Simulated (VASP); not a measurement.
# PbO2 in VASP: further runs, part 2 of 2

VASP 6.6.1.

### 3 Single point, PBEsol (strained)

The input, INCAR:

```
SYSTEM = PbO2
PREC = Accurate
ENCUT = 520
EDIFF = 1E-6
ISMEAR = 0
SIGMA = 0.1
LREAL = .FALSE.
LASPH = .TRUE.
NELM = 80
ALGO = Normal
ISIF = 2
LWAVE = .FALSE.
LCHARG = .TRUE.
GGA = PS
LELF = .TRUE.
LVHAR = .TRUE.
NBANDS = 20
```

The input, KPOINTS:

```
Automatic mesh
0
G
  14 14 14
  0 0 0
```

The input, POSCAR:

```
PbO2
1.0
    0.0000000000      2.6741885023      2.6741885023
    2.6741885023      0.0000000000      2.6741885023
    2.6741885023      2.6741885023      0.0000000000
Pb O
1 2
Direct
    0.0000000000      0.0000000000      0.0000000000
    0.2500000000      0.2500000000      0.2500000000
    0.7500000000      0.7500000000      0.7500000000
```

Potentials or basis: VASP PAW PBE potentials, release 64 (Pb_d, O).

The run is started by

```bash
cat potpaw_PBE.64/Pb_d/POTCAR potpaw_PBE.64/O/POTCAR > POTCAR
mpirun -np 1 vasp_std > vasp.out
```

OUTCAR:

```text
SYSTEM = PbO2
   PREC = Accurate
   ENCUT = 520
   EDIFF = 1E-6
   ISMEAR = 0
   LREAL = .FALSE.
   LASPH = .TRUE.
   NELM = 80
   ISIF = 2
   GGA = PS

 ion  position               nearest neighbor table
   1  0.000  0.000  0.000-   3 2.32   3 2.32   3 2.32   2 2.32   3 2.32   2 2.32   2 2.32   2 2.32

   2  0.250  0.250  0.250-   1 2.32   1 2.32   1 2.32   1 2.32
   3  0.750  0.750  0.750-   1 2.32   1 2.32   1 2.32   1 2.32

  LATTYP: Found a face centered cubic cell.
 ALAT       =     5.3483770046

  Lattice vectors:

 A1 = (   0.0000000000,   2.6741885023,   2.6741885023)
 A2 = (   2.6741885023,   0.0000000000,   2.6741885023)
 A3 = (   2.6741885023,   2.6741885023,   0.0000000000)

Analysis of symmetry for initial positions (statically):
=====================================================================
 Subroutine PRICEL returns:
 Original cell was already a primitive cell.

 Routine SETGRP: Setting up the symmetry group for a
 face centered cubic supercell.

 Subroutine GETGRP returns: Found 48 space group operations
 (whereof 48 operations were pure point group operations)
 out of a pool of 48 trial point group operations.

The static configuration has the point symmetry O_h .

Analysis of symmetry for dynamics (positions and initial velocities):
=====================================================================
 Subroutine PRICEL returns:
 Original cell was already a primitive cell.

 Routine SETGRP: Setting up the symmetry group for a
 face centered cubic supercell.

 Subroutine GETGRP returns: Found 48 space group operations
 (whereof 48 operations were pure point group operations)
 out of a pool of 48 trial point group operations.

The dynamic configuration has the point symmetry O_h .

 Subroutine INISYM returns: Found 48 space group operations
 (whereof 48 operations are pure point group operations),
 and found     1 'primitive' translations

----------------------------------------------------------------------------------------

                                     Primitive cell

  volume of cell :      38.2478

  direct lattice vectors                    reciprocal lattice vectors
     0.000000000  2.674188502  2.674188502    -0.186972609  0.186972609  0.186972609
     2.674188502  0.000000000  2.674188502     0.186972609 -0.186972609  0.186972609
     2.674188502  2.674188502  0.000000000     0.186972609  0.186972609 -0.186972609

  length of vectors
     3.781873648  3.781873648  3.781873648     0.323846058  0.323846058  0.323846058

  position of ions in fractional coordinates (direct lattice)
     0.000000000  0.000000000  0.000000000
     0.250000000  0.250000000  0.250000000
     0.750000000  0.750000000  0.750000000

  ion indices of the primitive-cell ions
   primitive index   ion index
                 1           1
                 2           2
                 3           3

----------------------------------------------------------------------------------------

 KPOINTS: Automatic mesh

Automatic generation of k-mesh.
 Grid dimensions read from file:
 generate k-points for:   14   14   14

 Generating k-lattice:

  Cartesian coordinates                     Fractional coordinates (reciprocal lattice)
    -0.013355186  0.013355186  0.013355186     0.071428571  0.000000000  0.000000000
     0.013355186 -0.013355186  0.013355186     0.000000000  0.071428571  0.000000000
     0.013355186  0.013355186 -0.013355186     0.000000000  0.000000000  0.071428571

  Length of vectors
     0.023131861  0.023131861  0.023131861

  Shift w.r.t. Gamma in fractional coordinates (k-lattice)
     0.000000000  0.000000000  0.000000000

 Subroutine IBZKPT returns following result:
 ===========================================

 Found    104 irreducible k-points:

 Following reciprocal coordinates:
            Coordinates               Weight
  0.000000  0.000000  0.000000      1.000000
  0.071429  0.000000  0.000000      8.000000
  0.142857  0.000000  0.000000      8.000000
  0.214286  0.000000  0.000000      8.000000
  0.285714  0.000000  0.000000      8.000000
  0.357143  0.000000  0.000000      8.000000
[... 16 lines left out ...]
  0.214286  0.142857  0.000000     24.000000
  0.285714  0.142857  0.000000     24.000000
 [... further k-points ...]
   k-points           NKPTS =    104   k-points in BZ     NKDIM =    104   number of bands    NBANDS=     20
   number of dos      NEDOS =    301   number of ions     NIONS =      3
   total plane-waves  NPLWV =  21952
   dimension x,y,z NGX =    28 NGY =   28 NGZ =   28
   dimension x,y,z NGXF=    56 NGYF=   56 NGZF=   56
   ions per type =               1   2
   NGX,Y,Z   is equivalent  to a cutoff of  12.31, 12.31, 12.31 a.u.
   NGXF,Y,Z  is equivalent  to a cutoff of  24.62, 24.62, 24.62 a.u.
 SYSTEM =  PbO2
   PREC   = accura    normal or accurate (medium, high low for compatibility)
   ISTART =      0    job   : 0-new  1-cont  2-samecut
   ICHARG =      2    charge: 1-file 2-atom 10-const
   ISPIN  =      1    spin polarized calculation?
   LNONCOLLINEAR =      F non collinear calculations
   LSORBIT =      F    spin-orbit coupling
   LASPH  =      T    aspherical Exc in radial PAW
   ENCUT  =  520.0 eV  38.22 Ry    6.18 a.u.   7.03  7.03  7.03*2*pi/ulx,y,z
   NELM   =     80;   NELMIN=  2; NELMDL= -5     # of ELM steps
   EDIFF  = 0.1E-05   stopping-criterion for ELM
   LREAL  =      F    real-space projection
   EDIFFG = 0.1E-04   stopping-criterion for IOM
   NSW    =      0    number of steps for IOM
   IBRION =     -1    ionic relax: 0-MD 1-quasi-New 2-CG
   NFREE  =      0    steps in history (QN), initial steepest desc. (CG)
   ISIF   =      2    stress and relaxation
   ISYM   =      2    0-nonsym 1-usesym 2-fastsym
   POTIM  = 0.5000    time-step for ionic-motion
   TEBEG  =    0.0;   TEEND  =   0.0 temperature during run
   PSTRESS=    0.0 pullay stress
   NELECT =      26.0000    total number of electrons
   NUPDOWN=      -1.0000    fix difference up-down
   EMIN   =  10.00;   EMAX   =-10.00  energy-range for DOS
   EFERMI =   0.00;   METHOD = LEGACY
   ISMEAR =     0;   SIGMA  =   0.10  broadening in eV -4-tet -1-fermi 0-gaus
   EFERMI_NEDOS =   21; number of points for ismear=-14 and -15
   IALGO  =     38    algorithm
   IMIX   =      4    mixing-type and parameters
     AMIX     =   0.40;   BMIX     =  1.00
     AMIX_MAG =   1.60;   BMIX_MAG =  1.00
  volume/ion in A,a.u.               =      12.75        86.04
  Fermi-wavevector in a.u.,A,eV,Ry     =   1.439452  2.720170 28.191582  2.072023
  Thomas-Fermi vector in A             =   2.558306
   LORBIT       =      0    0 simple, 1 ext, 2 COOP (PROOUT), +10 PAW based schemes
   GGA     = PS    functional components
   LHFCALC =     F    Hartree Fock is set to
   AEXX    =    0.0000 exact exchange contribution
   IVDW    =     0    specifies the selected vdW correction
   LEPSILON=     F    determine dielectric tensor
   LRPA    =     F    only Hartree local field effects (RPA)
 non-spin polarized calculation
 Gauss-broadening in eV      SIGMA  =   0.10
  energy-cutoff  :      520.00
  volume of cell :       38.25
 maximum number of plane-waves:      1056
   NGX = 13   NGY = 13   NGZ = 13

 number of electron      26.0000009 magnetization

 Free energy of the ion-electron system (eV)
  ---------------------------------------------------
  ext. energy  EPLUGINS =         0.00000000
  ---------------------------------------------------
  free energy    TOTEN  =       -16.79382815 eV

  energy without entropy =      -16.79079108  energy(sigma->0) =      -16.79230961

 E-fermi :   5.8920     XC(G=0): -11.5897

 val. band max:        5.8662210858   @ k =  -0.3571   0.5000   0.1429
 cond. band min:       5.9061347908   @ k =  -0.2857   0.5000   0.2143
 fundamental gap:      0.0399137050
 Fermi energy:         5.8919605485

 k-point     1 :       0.0000    0.0000    0.0000
  band No.  band energies     occupation
      1     -12.8338      2.00000
      2      -9.7802      2.00000
      3      -9.7802      2.00000
      4      -9.7802      2.00000
      5      -9.7496      2.00000
      6      -9.4995      2.00000
[... 12 lines left out ...]
     19      21.4520      0.00000
[... 513 lines left out ...]
      4      -9.6534      2.00000
      5      -9.5272      2.00000
      6      -9.4685      2.00000
[... 12 lines left out ...]
     19      21.5129      0.00000
     20      22.4601      0.00000

 [... further k-points ...]

------------------------ aborting loop because EDIFF is reached ----------------------------------------

  FORCE on cell =-STRESS in cart. coord.  units (eV):
  Direction    XX          YY          ZZ          XY          YZ          ZX
  --------------------------------------------------------------------------------------
  -------------------------------------------------------------------------------------
  Total       -0.3342738     -0.3342738     -0.3342738      0.0000000      0.0000000      0.0000000
  in kB      -14.0025402    -14.0025402    -14.0025402      0.0000000      0.0000000      0.0000000
  external PRESSURE =     -14.0025402 kB  Pullay stress =       0.0000000 kB

 VOLUME and BASIS-vectors are now :
 -----------------------------------------------------------------------------
  energy-cutoff  :      520.00
  volume of cell :       38.25
      direct lattice vectors                 reciprocal lattice vectors
     0.000000000  2.674188502  2.674188502    -0.186972609  0.186972609  0.186972609
     2.674188502  0.000000000  2.674188502     0.186972609 -0.186972609  0.186972609
     2.674188502  2.674188502  0.000000000     0.186972609  0.186972609 -0.186972609

 POSITION                                       TOTAL-FORCE (eV/Angst)
 -----------------------------------------------------------------------------------
      0.00000      0.00000      0.00000         0.000000      0.000000      0.000000
      1.33709      1.33709      1.33709        -0.000000     -0.000000      0.000000
      4.01128      4.01128      4.01128         0.000000      0.000000     -0.000000
 -----------------------------------------------------------------------------------
    total drift:                                0.000000      0.000000      0.000000

  FREE ENERGIE OF THE ION-ELECTRON SYSTEM (eV)
  ---------------------------------------------------
  free  energy   TOTEN  =       -16.7938281461 eV

  energy  without entropy=      -16.7907910822  energy(sigma->0) =      -16.79230961
```

OSZICAR:

```text
N       E                     dE             d eps       ncg     rms          rms(c)
DAV:   1     0.262092610310E+03    0.26209E+03   -0.13704E+04  4236   0.160E+03
DAV:   2     0.455339364449E+01   -0.25754E+03   -0.24539E+03  4464   0.426E+02
DAV:   3    -0.185353670820E+02   -0.23089E+02   -0.22673E+02  4916   0.131E+02
DAV:   4    -0.191977006116E+02   -0.66233E+00   -0.66148E+00  4700   0.223E+01
DAV:   5    -0.192165684688E+02   -0.18868E-01   -0.18866E-01  5472   0.400E+00    0.879E+00
DAV:   6    -0.168339466544E+02    0.23826E+01   -0.94573E+00  6264   0.401E+01    0.286E+00
DAV:   7    -0.168131233843E+02    0.20823E-01   -0.48543E-01  4568   0.707E+00    0.166E+00
DAV:   8    -0.168019214583E+02    0.11202E-01   -0.14948E-01  4584   0.363E+00    0.756E-01
DAV:   9    -0.167933527847E+02    0.85687E-02   -0.24026E-02  5812   0.176E+00    0.140E-01
DAV:  10    -0.167937998730E+02   -0.44709E-03   -0.33931E-03  4504   0.418E-01    0.540E-02
DAV:  11    -0.167938290050E+02   -0.29132E-04   -0.82520E-05  4896   0.707E-02    0.279E-02
DAV:  12    -0.167938284186E+02    0.58639E-06   -0.31177E-05  4912   0.424E-02    0.719E-03
DAV:  13    -0.167938281461E+02    0.27257E-06   -0.24355E-06  4164   0.116E-02
   1 F= -.16793828E+02 E0= -.16792310E+02  d E =-.303706E-02
```

It took 28 s on 1 thread of Intel Xeon 6975P-C (Granite Rapids), shared host; peak memory 0.21 GiB.

What came out:

```
Free energy            : -16.7938 eV
Pressure               : -1.4 GPa
Band gap on the k mesh : zero (bands 13 and 14 overlap by 1.30 eV)
```

Caveat: the cell differs from its parent crystal (strained); the PAW data sets were made with another functional, which shifts forces and pressure a little; spin-orbit coupling is left out, which moves the levels of the heavy elements.

### 4 Single point, PBEsol (strained)

The input, INCAR:

```
  PREC = Accurate
  ENCUT = 520
  EDIFF = 1E-6
  ISMEAR = 0
  SIGMA = 0.1
  LREAL = F
  LASPH = T
  NELM = 80
  ALGO = Normal
  ISIF = 2
  LWAVE = F
  LCHARG = T
  GGA = PS
  LELF = T
  LVHAR = T
  NBANDS = 20
```

The input, KPOINTS:

```
Automatic mesh
0
Gamma
  14 14 14
```

The input, POSCAR:

```
PbO2
1.0
    0.0000000000      2.7805118875      2.7805118875
    2.7805118875      0.0000000000      2.7805118875
    2.7805118875      2.7805118875      0.0000000000
Pb O
1 2
Direct
    0.0000000000      0.0000000000      0.0000000000
    0.2500000000      0.2500000000      0.2500000000
    0.7500000000      0.7500000000      0.7500000000
```

The run is started by

```bash
cat potpaw_PBE.64/Pb_d/POTCAR potpaw_PBE.64/O/POTCAR > POTCAR
mpirun -np 1 vasp_std > vasp.out
```

Run time: 38 s. Hardware: 1 thread of Intel Xeon 6975P-C (Granite Rapids), shared host; peak memory 0.22 GiB.

It converged, with:

- Free energy: -16.5482 eV
- Pressure: -14.1 GPa
- Band gap on the k mesh: zero (bands 13 and 14 overlap by 1.06 eV)

Levels at points of the mesh, in eV from the Fermi level:
```csv
k point,band 9,band 10,band 11,band 12,band 13,band 14,band 15,band 16,band 17,band 18
"(0.00, 0.00, 0.00)",-1.81,-1.81,-1.81,-1.04,-1.04,-1.04,6.61,6.61,6.61,11.11
"(0.50, 0.00, 0.00)",-2.96,-2.45,-2.45,-1.28,-1.28,2.09,6.65,8.76,8.76,13.58
"(0.50, 0.50, 0.00)",-4.01,-4.01,-0.15,-0.10,-0.10,1.26,5.57,9.08,9.91,9.91
```

Caveat: the cell differs from its parent crystal (strained); the cell stands under tension; the PAW data sets were made with another functional, which shifts forces and pressure a little; spin-orbit coupling is left out, which moves the levels of the heavy elements.

### 5 Single point, PBEsol (one atom moved)

The input, INCAR:

```
  ALGO = Normal
  EDIFF = 1E-6
  ENCUT = 520
  GGA = PS
  ISIF = 2
  ISMEAR = 0
  LASPH = True
  LCHARG = False
  LREAL = False
  LWAVE = False
  NBANDS = 20
  NELM = 80
  PREC = Accurate
  SIGMA = 0.1
```

The input, KPOINTS:

```
k-points
0
Gamma
  12 12 12
```

The input, POSCAR:

```
PbO2
1.0
    0.0000000000      2.7019920000      2.7019920000
    2.7019920000      0.0000000000      2.7019920000
    2.7019920000      2.7019920000      0.0000000000
Pb O
1 2
Direct
    0.0000000000      0.0000000000      0.0000000000
    0.2500000000      0.2500000000      0.2500000000
    0.7416728103      0.7583271897      0.7583271897
```

The run is started by

```bash
cat potpaw_PBE.64/Pb_d/POTCAR potpaw_PBE.64/O/POTCAR > POTCAR
mpirun -np 1 vasp_std > vasp.out
```

Wall time 81 s (1 thread of Intel Xeon 6975P-C (Granite Rapids), shared host); peak memory 0.31 GiB.

Results (log left out):

```yaml
Free_energy: -16.7626 eV
Pressure: -5.6 GPa
Largest_force: 0.283 eV/Å
Band_gap_on_the_k_mesh: zero (bands 13 and 14 overlap by 1.16 eV)
```

Forces on the atoms (eV/Å):
```
Pb   0.131  0.000  0.000
O    0.152  0.000  0.000
O   -0.283  0.000  0.000
```

Stress tensor (GPa, compression positive):
```
-5.51  0.00  0.00
 0.00 -5.65  0.21
 0.00  0.21 -5.65
```

Levels at points of the mesh, in eV from the Fermi level:
```csv
k point,band 10,band 11,band 12,band 13,band 14,band 15,band 16,band 17
"(0.00, 0.00, 0.00)",-1.99,-1.99,-1.30,-1.21,-1.15,6.74,6.83,6.94
"(0.50, 0.00, 0.00)",-2.92,-2.73,-1.45,-1.35,2.61,6.99,9.22,9.51
"(0.00, 0.50, 0.00)",-2.89,-2.69,-1.51,-1.41,2.48,6.99,9.24,9.54
"(0.50, 0.50, 0.00)",-4.53,-0.25,-0.14,-0.14,1.61,6.05,9.21,10.70
"(0.00, 0.50, 0.50)",-4.49,-0.24,-0.15,-0.13,1.60,6.06,9.20,10.62
```

Caveat: the cell differs from its parent crystal (one atom moved); the cell stands under tension; the PAW data sets were made with another functional, which shifts forces and pressure a little; spin-orbit coupling is left out, which moves the levels of the heavy elements.

### 6 The runs side by side

| cell | k mesh | gap on the mesh (eV) | pressure (GPa) |
| --- | --- | --- | --- |
| a = 3.780 Å, angles 60.0°, 3 atoms, strained | 14 × 14 × 14 | none | -1.2 |
| a = 3.782 Å, angles 60.0°, 3 atoms, strained | 14 × 14 × 14 | none | -1.4 |
| a = 3.932 Å, angles 60.0°, 3 atoms, strained | 14 × 14 × 14 | none | -14.1 |
| a = 3.821 Å, angles 60.0°, 3 atoms, one atom moved | 12 × 12 × 12 | none | -5.6 |

Alike in all rows: task single point; level PBEsol; potentials or basis VASP PAW PBE potentials, release 64 (Pb_d, O); no spin polarisation; cutoff (eV) 520; smearing gaussian 0.1 eV.

Caveats: the PAW data sets were made with another functional, which shifts forces and pressure a little; spin-orbit coupling is left out, which moves the levels of the heavy elements; the cell stands under tension (at least some runs).

Absolute energies hang on the potentials; compare differences alone.

The gap in the log of VASP goes by the Fermi energy; the results here count the filled bands.